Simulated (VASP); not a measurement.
EuSiHF: single point with PBE

Crystal: EuSiHF.

```xyz
8
Lattice="3.9958 -0.0180 0.0069 -0.0180 3.9577 0.0163 0.0152 0.0356 8.7601" Properties=species:S:1:pos:R:3 pbc="T T T"
Si    0.0906    1.9417    2.8920
Si    1.9186    3.8503    5.8946
Eu    2.0739    0.0448    1.0032
Eu    0.0652    2.2037    7.5202
H     0.0626    3.8323    4.3449
H     2.1441    2.2522    4.3805
F     1.9296    1.8549    0.2128
F     3.9907    0.0048    0.1482
```

```yaml
Program: VASP 6.6.1
Task: single point
Functional: PBE
Potentials_or_basis: VASP PAW PBE potentials, release 64 (Si, Eu, H, F)
Cutoff: 520 eV
k_mesh: 5 × 5 × 2
Occupations: fermi-dirac, width 0.0524 eV
Spin: collinear spin, antiferromagnetic start
Starting_moments: "[0.0, 0.0, 7.0, -7.0, 0.0, 0.0, 0.0, 0.0] μB"
```

```json
{
  "Pressure": "6.9 GPa",
  "Largest force": "6.583 eV/Å",
  "Net moment": "-0.94 μB per cell",
  "Site moments": "Si -0.12, -0.09; Eu +6.41, -6.57; H +0.01; F -0.01 μB",
  "Valence electrons inside the program's atomic spheres": "Si 1.50, 1.53; Eu 15.00, 14.80; H 0.39; F 6.18, 6.17"
}
```

Forces on the atoms (eV/Å):
```
Si  -0.266  0.279  1.845
Si   0.096 -0.175 -1.211
Eu  -0.931 -3.332  5.601
Eu  -0.520 -1.229 -2.532
H    0.324  0.005 -0.304
H    0.084  0.459  0.192
F   -0.047  3.644 -2.328
F    1.259  0.350 -1.261
```

Stress tensor (GPa, compression positive):
```
 7.55 -0.02 -1.51
-0.02 10.35 -4.62
-1.51 -4.62  2.66
```

Levels at points of the mesh, in eV from the Fermi level:
Spin up:
```
           k point  band 24  band 25  band 26  band 27  band 28  band 29  band 30  band 31  band 32  band 33
(0.00, 0.00, 0.00)    -0.46    -0.42    -0.33    -0.31     0.36     0.77     0.91     1.33     1.41     2.51
(0.00, 0.00, 0.50)    -0.51    -0.47    -0.33    -0.30     0.12     0.74     0.89     1.34     1.40     2.32
```
Spin down:
| k point | band 27 | band 28 | band 29 | band 30 | band 31 | band 32 |
| --- | --- | --- | --- | --- | --- | --- |
| (0.00, 0.00, 0.00) | -0.38 | -0.09 | 0.55 | 0.74 | 1.17 | 1.27 |
| (0.00, 0.00, 0.50) | -0.37 | -0.29 | 0.54 | 0.76 | 1.15 | 1.18 |

Wall time 18 min on 1 thread of Intel(R) Xeon(R) Platinum 8259CL CPU @ 2.50GHz (Skylake/Cascade Lake) (shared host), peak memory 0.46 GiB.

Caveat: the stress differs along the axes, from 3 to 10 GPa; spin-orbit coupling is left out, which moves the levels of the heavy elements; semilocal functionals describe open f shells poorly, which spoils levels, moments and volumes; forces of over 1 eV/Å act on the atoms, so gaps and moduli don't describe the material at rest. The state reached can hang on the start; a lower one may exist.
